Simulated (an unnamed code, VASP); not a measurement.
LiCl in VASP and in the unnamed code

Contents of INCAR:

```
ALGO = Normal
EDIFF = 1E-6
EDIFFG = -0.01
ENCUT = 600
GGA = PE
IBRION = 2
ISIF = 3
ISMEAR = 0
LASPH = T
LCHARG = F
LREAL = F
LWAVE = F
NELM = 80
NSW = 100
PREC = Accurate
SIGMA = 0.02
```

The input KPOINTS:

```
k-points
0
Gamma
  4 4 4
```

The input POSCAR:

```
LiCl
1.0
    6.8046512857      0.0000000000      0.0000000000
    0.0000000000      6.8046512857      0.0000000000
    0.0000000000      0.0000000000      6.8046512857
Li Cl
6 6
Direct
    0.7500000000      0.5000000000      0.0000000000
    0.5000000000      0.0000000000      0.7500000000
    0.0000000000      0.7500000000      0.5000000000
    0.0000000000      0.2500000000      0.5000000000
    0.2500000000      0.5000000000      0.0000000000
    0.5000000000      0.0000000000      0.2500000000
    0.5000000000      0.7500000000      0.0000000000
    0.7500000000      0.0000000000      0.5000000000
    0.0000000000      0.5000000000      0.7500000000
    0.2500000000      0.0000000000      0.5000000000
    0.0000000000      0.5000000000      0.2500000000
    0.5000000000      0.2500000000      0.0000000000
```

Input for the unnamed code:

```yaml
crystal:
  lattice:
    - [6.8046512857, 0.0, 0.0]
    - [0.0, 6.8046512857, 0.0]
    - [0.0, 0.0, 6.8046512857]
  atoms:
    - { symbol: Li, position: [0.75, 0.5, 0.0] }
    - { symbol: Li, position: [0.5, 0.0, 0.75] }
    - { symbol: Li, position: [0.0, 0.75, 0.5] }
    - { symbol: Li, position: [0.0, 0.25, 0.5] }
    - { symbol: Li, position: [0.25, 0.5, 0.0] }
    - { symbol: Li, position: [0.5, 0.0, 0.25] }
    - { symbol: Cl, position: [0.5, 0.75, 0.0] }
    - { symbol: Cl, position: [0.75, 0.0, 0.5] }
    - { symbol: Cl, position: [0.0, 0.5, 0.75] }
    - { symbol: Cl, position: [0.25, 0.0, 0.5] }
    - { symbol: Cl, position: [0.0, 0.5, 0.25] }
    - { symbol: Cl, position: [0.5, 0.25, 0.0] }
basis:
  ecutwfc: 420
kpoints:
  mp_grid: { grid: [4, 4, 4] }
hamiltonian:
  xc: pbe
scf:
  occupations: { method: gaussian, width: 0.02 }
output:
  forces: true
  stress: true
  eigenvalues: true
  write_density: true
  write_potential: true
  elf: true
  volumetric_format: npy
relax:
  adjacent_minimum: "off"
  f_tol: 0.01
  max_steps: 80
  cell: { stress_tol: 0.05 }
```

Alike in both runs: task relaxation of cell and atoms; functional PBE; k mesh 4 × 4 × 4; occupations gaussian, width 0.02 eV; no spin polarisation.

```csv
,VASP,unnamed code
version,VASP 6.6.1,unnamed code
potentials or method,"VASP PAW PBE potentials, release 64 (Li_sv, Cl)","scalar-relativistic, plane waves, PAW"
plane-wave cutoff (eV),600,420
valence electrons in the cell,60,60
```

```csv
,VASP,unnamed code,unnamed code less VASP
"gap on the k mesh at the Fermi level, each at its own relaxed structure (eV)",5.36,5.36,-0.007
relaxed volume (Å³/atom),25.90,26.00,+0.101
relaxed length of the cell vector where the two differ most in proportion (Å),6.773,6.782,+0.0088
```

The unnamed code's warnings: xc potential rough in thin density.

Noted on VASP's run: the cutoff is under 1.25 times that of the potentials, so the pressure is a little rough.

Cost of the runs:

|  | VASP | unnamed code |
| --- | --- | --- |
| wall time | not given | 9.9 s |
| run on | 1 core | 1 thread |
| processor | Intel Xeon 8259CL | AMD EPYC 9R45 (Zen 5) |
| launch command | `mpirun -np 1 vasp_std > vasp.out` | `dft run input.yaml --threads 1 --pin off --max-ram 2560MiB --backend cpu --events-out ev --progress --plain --runs-dir out` |

Each run was timed once on a host shared with other jobs, which can slow it. The unnamed code's time covers its whole relaxation, of 4 steps. The unnamed code was a development build.
